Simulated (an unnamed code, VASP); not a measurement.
Si: VASP beside the unnamed code

```xyz
4
Lattice="-3.8981 3.8981 1.9187 3.8981 -3.8981 1.9187 3.7429 3.7429 -1.9187" Properties=species:S:1:pos:R:3 pbc="T T T"
Si    1.3380    1.3380    0.0000
Si    2.4050    2.4050    1.9187
Si    2.5047   -2.5047    1.9187
Si   -2.5047    2.5047    1.9187
```

Change from the starting cell: engineering shear strain xy -0.0467, equal normal strain along x and y +0.1500.

Alike in both runs: task single point; functional PBEsol; k mesh 10 × 10 × 10; occupations gaussian, width 0.03 eV; no spin polarisation.

```csv
,VASP,unnamed code
version,VASP 6.6.1,unnamed code
potentials or method,"VASP PAW PBE potentials, release 64 (Si)","scalar-relativistic, plane waves, PAW"
plane-wave cutoff (eV),520,420
valence electrons in the cell,16,16
```

|  | VASP | unnamed code | unnamed code less VASP |
| --- | --- | --- | --- |
| gap on the k mesh at the Fermi level (eV) | none | none | - |
| pressure (GPa) | -11.7 | -11.8 | -0.05 |
| traceless stress, the component that is largest in VASP (GPa) | 7.77 | 7.72 | -0.043 |
| rms of the force components (eV/Å) | 0.253 | 0.249 | -0.0037 |

VASP's potentials were made for PBE, not for PBEsol, and the unnamed code warns of the same on its side. Atom by atom the forces differ by 0.004 eV/Å (rms over components). A gap of «none» marks a metal or a gap that the smearing closes.

Run times:

- unnamed code: 11 s of wall time on 1 thread of an Intel Xeon Platinum 8375C (Ice Lake), started by `dft run input.yaml --threads 1 --pin off --max-ram 2048MiB --backend cpu --events-out ev --progress --plain --runs-dir out`.

Each run was timed once on a host shared with other jobs, which can slow it. A time includes anything else that the run computed. The unnamed code was a development build.
